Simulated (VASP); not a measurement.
A run of VASP 6.6.1:

Contents of INCAR:

```
SYSTEM = ZnO
PREC     = Accurate       ! precision mode
ENCUT    = 520            ! plane-wave cutoff, eV
EDIFF    = 1E-6           ! SCF threshold, eV
ISMEAR   = 0              ! smearing method
SIGMA    = 0.02           ! smearing width, eV
LREAL    = .FALSE.        ! projectors in reciprocal space
LASPH    = .TRUE.         ! aspherical terms in the spheres
NELM     = 120            ! most SCF steps
ALGO     = Normal         ! electronic algorithm
ISIF     = 2              ! what is computed and relaxed
LWAVE    = .FALSE.        ! write WAVECAR
LCHARG   = .FALSE.        ! write CHGCAR
LDIPOL   = .TRUE.       
IDIPOL   = 3            
DIPOL    = 0.5 0.5 0.500
GGA      = PE             ! functional
IVDW     = 12             ! dispersion correction
NBANDS   = 16             ! bands
GGA_COMPAT= .FALSE.      
NELMDL   = -8
```

File KPOINTS:

```
Automatic mesh
0
G
  9 9 1
  0 0 0
```

The input POSCAR:

```
ZnO
1.0
    3.4030000000      0.0000000000      0.0000000000
   -1.7015000000      2.9470844491      0.0000000000
    0.0000000000      0.0000000000     28.0000000000
Zn O
1 1
Direct
    0.3333333333      0.6666666667      0.5127500000
    0.6666666667      0.3333333333      0.4872500000
```

Potentials or basis: VASP PAW PBE potentials, release 64 (Zn, O).

Run with:

```sh
$ cat potpaw_PBE.64/Zn/POTCAR potpaw_PBE.64/O/POTCAR > POTCAR
$ mpirun -np 1 vasp_std > vasp.out
```

Hardware: 1 thread of Intel(R) Xeon(R) Processor (Emerald Rapids), on a shared host.

Task: How long does it take, and how much memory?

Result: It took 2.2 min on 1 thread of Intel(R) Xeon(R) Processor (Emerald Rapids), with other jobs on the host, peak memory 0.41 GiB. Counts: scf iterations 27, k points 12.
